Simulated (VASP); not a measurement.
A run of VASP 6.6.1 is set up as follows.

INCAR

```
SYSTEM = B48N47
PREC = Accurate
ENCUT = 520
EDIFF = 1E-6
ISMEAR = -1
SIGMA = 0.05
LREAL = Auto
LASPH = .True.
NELM = 150
ALGO = Normal
ISIF = 2
LWAVE = .False.
LCHARG = .False.
ISPIN = 2
MAGMOM = 0 0 0 0 0 0 0 0 0 0 0 0.25 0 0.25 0 0 0 0 0 0.25 0 0 0 0 0 0 0 0 0 0 0 0 0 0 0 0 0 0 0 0 0.25 0 0 0 0 0 0 0 0 0 0 0 0 0 0 0 0 0 0 0 0 0 0 0 0 0 0 0 0 0 0 0 0 0 0 0 0 0 0 0 0 0 0 0 0 0 0 0 0 0 0 0 0 0 0
LORBIT = 11
GGA = PS
IBRION = 2
NSW = 100
EDIFFG = -0.03
NELECT = 377.0
ISYM = 0
NCORE = 2
```

The input KPOINTS:

```
Automatic mesh
0
Gamma
  1 1 1
  0.25 0.25 0.25
```

The input POSCAR:

```
B48N47
1.0
    7.6229900000      0.0000000000      0.0000000000
    0.0000000000      8.8022710000      0.0000000000
    0.0000000000      0.0000000000      8.4065820000
B N
48 47
Direct
    0.0028000000      0.1658340000      0.9973710000
    0.9980320000      0.1630630000      0.4981990000
    0.3352640000      0.1669590000      0.9970180000
    0.3307250000      0.1661340000      0.5026970000
    0.1612120000      0.4183860000      0.9978120000
    0.1654560000      0.4165370000      0.4984450000
    0.0005770000      0.6677870000      0.9990630000
    0.0029920000      0.6679450000      0.5004420000
    0.6658460000      0.1679560000      0.0043020000
    0.6700420000      0.1689640000      0.5010910000
    0.5012000000      0.4170170000      0.9982270000
    0.4957840000      0.4156570000      0.5004920000
    0.3306470000      0.6628480000      0.9994290000
    0.3298800000      0.6664800000      0.4971600000
    0.1647320000      0.9138450000      0.0032350000
    0.1706130000      0.9174330000      0.4997030000
    0.8319450000      0.4128210000      0.9949280000
    0.8313530000      0.4152870000      0.5006070000
    0.6668150000      0.6669950000      0.0019100000
    0.6675290000      0.6672630000      0.5008620000
    0.4996100000      0.9193470000      0.9994690000
    0.5013610000      0.9138520000      0.4984070000
    0.8326380000      0.9162560000      0.0011230000
    0.8352410000      0.9188140000      0.4999930000
    0.1687680000      0.0823080000      0.2498780000
    0.1667350000      0.0802310000      0.7471760000
    0.0005210000      0.3343020000      0.2507240000
    0.0023580000      0.3298330000      0.7504090000
    0.5000790000      0.0830590000      0.2533390000
    0.4982950000      0.0852190000      0.7521240000
    0.3344600000      0.3351060000      0.2509360000
    0.3320200000      0.3306720000      0.7500930000
    0.1640610000      0.5853960000      0.2513100000
    0.1671120000      0.5850930000      0.7489620000
    0.0012680000      0.8317820000      0.2519450000
    0.9951660000      0.8351710000      0.7512980000
    0.8323360000      0.0805100000      0.2471070000
    0.8352310000      0.0831700000      0.7518260000
    0.6668940000      0.3288220000      0.2518920000
    0.6641930000      0.3315720000      0.7537500000
    0.5044370000      0.5871340000      0.2494930000
    0.5021590000      0.5783850000      0.7508450000
    0.3342130000      0.8318880000      0.2529820000
    0.3357300000      0.8302160000      0.7513330000
    0.8333990000      0.5868590000      0.2493160000
    0.8332480000      0.5854040000      0.7507050000
    0.6677530000      0.8312580000      0.2541510000
    0.6678460000      0.8338560000      0.7503220000
    0.9998440000      0.1638020000      0.1915050000
    0.0041620000      0.1674920000      0.6837780000
    0.3353770000      0.1673130000      0.1896260000
    0.3326150000      0.1682240000      0.6914040000
    0.1682780000      0.4198520000      0.1874050000
    0.1620730000      0.4138990000      0.6852950000
    0.0012160000      0.6669910000      0.1922490000
    0.0005860000      0.6652740000      0.6856220000
    0.6687540000      0.1650350000      0.1877530000
    0.6639910000      0.1675920000      0.6887210000
    0.5047280000      0.4195770000      0.1877360000
    0.5014260000      0.4150190000      0.6852000000
    0.3348630000      0.6681880000      0.1894110000
    0.3306310000      0.6683720000      0.6890150000
    0.1644180000      0.9194960000      0.1865940000
    0.1710830000      0.9179090000      0.6839530000
    0.8369390000      0.4138190000      0.1843770000
    0.8357750000      0.4145400000      0.6882710000
    0.6684810000      0.6704440000      0.1856600000
    0.6648300000      0.6659350000      0.6868350000
    0.4995530000      0.9155410000      0.1886490000
    0.4982600000      0.9166430000      0.6868480000
    0.8343260000      0.9182170000      0.1833350000
    0.8351320000      0.9198670000      0.6877170000
    0.1609770000      0.0834140000      0.4395850000
    0.1675300000      0.0855740000      0.9399640000
    0.0039200000      0.3319290000      0.4414350000
    0.9991460000      0.3325210000      0.9371970000
    0.5011550000      0.0861540000      0.4339360000
    0.5002660000      0.0826480000      0.9364480000
    0.3301390000      0.3360540000      0.4395580000
    0.3366430000      0.3303670000      0.9364770000
    0.1662170000      0.5857710000      0.4389080000
    0.1648410000      0.5853910000      0.9381180000
    0.9991710000      0.8309260000      0.4408010000
    0.9956920000      0.8313830000      0.9397430000
    0.8319450000      0.0816340000      0.4365160000
    0.8363470000      0.0853980000      0.9366510000
    0.6649370000      0.3365010000      0.4404580000
    0.6681340000      0.3339250000      0.9354280000
    0.4967960000      0.5824360000      0.9366210000
    0.3354790000      0.8342800000      0.4363800000
    0.3355260000      0.8350800000      0.9365840000
    0.8321970000      0.5814860000      0.4361260000
    0.8293720000      0.5819730000      0.9392300000
    0.6642990000      0.8359380000      0.4349320000
    0.6674440000      0.8354470000      0.9338550000
```

Potentials or basis: VASP PAW PBE potentials, release 64 (B, N).

The run is started by

```bash
$ cat potpaw_PBE.64/B/POTCAR potpaw_PBE.64/N/POTCAR > POTCAR
$ mpirun -np 8 vasp_std > vasp.out
```

Predict the energy gained by relaxing.

27.9 meV/atom.

Estimate the net moment.

0.00 μB per cell.

Forces in eV/Å, atoms in the order of the input:
```
B   -0.003  0.000  0.005
B    0.004  0.003  0.012
B    0.000  0.004  0.002
B   -0.001  0.001  0.004
B    0.004  0.003 -0.003
B   -0.001  0.009 -0.002
B   -0.002 -0.006 -0.003
B    0.002  0.003 -0.004
B   -0.002  0.003  0.006
B   -0.004  0.004  0.009
B    0.002  0.000 -0.007
B   -0.005 -0.006 -0.001
B    0.001 -0.007 -0.006
B    0.003 -0.014 -0.010
B    0.001  0.001  0.006
B   -0.004 -0.004  0.004
B   -0.006  0.003 -0.003
B   -0.001 -0.005 -0.007
B   -0.004 -0.006 -0.004
B   -0.002 -0.001 -0.012
B   -0.001 -0.004 -0.006
B   -0.003  0.002 -0.003
B   -0.008  0.003  0.008
B    0.004 -0.005 -0.003
B    0.004 -0.005  0.006
B    0.012  0.002  0.004
B    0.002  0.003 -0.004
B    0.002  0.007  0.000
B    0.002  0.006 -0.002
B    0.002  0.002  0.001
B    0.000  0.000  0.000
B    0.004  0.008 -0.004
B   -0.002  0.002 -0.006
B    0.001 -0.003 -0.011
B    0.001 -0.004  0.004
B    0.003 -0.007  0.000
B   -0.003  0.006  0.005
B   -0.004  0.003  0.003
B   -0.007  0.000 -0.004
B   -0.005  0.000  0.005
B   -0.002 -0.015 -0.022
B   -0.001 -0.001 -0.006
B    0.000 -0.009  0.001
B    0.006 -0.001 -0.006
B    0.004  0.000 -0.008
B    0.001  0.000 -0.013
B    0.000 -0.003 -0.004
B   -0.001 -0.002  0.004
N   -0.002 -0.009  0.016
N    0.008  0.002  0.010
N    0.000 -0.009  0.009
N   -0.001  0.005  0.010
N    0.006  0.009  0.002
N   -0.002  0.002  0.004
N   -0.001 -0.005 -0.004
N    0.005 -0.010  0.001
N    0.003 -0.001  0.005
N   -0.002  0.000  0.008
N    0.002  0.008 -0.008
N    0.004 -0.001  0.001
N    0.001  0.009 -0.007
N    0.001  0.000 -0.006
N    0.006 -0.003  0.006
N    0.005  0.001 -0.001
N    0.001  0.005  0.000
N   -0.003 -0.001  0.002
N    0.004  0.009 -0.008
N   -0.005  0.001 -0.001
N    0.002 -0.004 -0.005
N    0.001 -0.002  0.003
N   -0.007  0.000  0.004
N    0.000 -0.002  0.005
N   -0.011  0.007  0.011
N    0.003  0.005  0.006
N    0.008  0.000  0.011
N   -0.001  0.012  0.004
N   -0.003 -0.006 -0.003
N    0.000 -0.004  0.001
N   -0.006  0.002  0.004
N    0.003  0.004 -0.001
N    0.001  0.005 -0.006
N   -0.003  0.001 -0.004
N    0.000  0.002  0.001
N   -0.006 -0.007  0.008
N    0.006  0.003  0.012
N   -0.006  0.003  0.003
N   -0.002 -0.002  0.001
N    0.006  0.001 -0.002
N    0.001 -0.001 -0.009
N    0.004 -0.001  0.000
N    0.002 -0.002  0.001
N   -0.004  0.001 -0.006
N   -0.001 -0.001 -0.002
N   -0.008  0.008 -0.010
N   -0.001 -0.004  0.005
```

Caveat: the k points lie up to 0.41 Å⁻¹ apart; the cell carries a net charge on a neutralising background, which shifts energy and pressure; the PAW data sets were made with another functional, which shifts forces and pressure a little.

Cost: the PBEsol relaxation behind this (95 atoms in its input) took 54 min of wall time on 8 MPI ranks of Intel Xeon Platinum 8559C (Emerald Rapids). The host was shared with other jobs, which can slow a run.
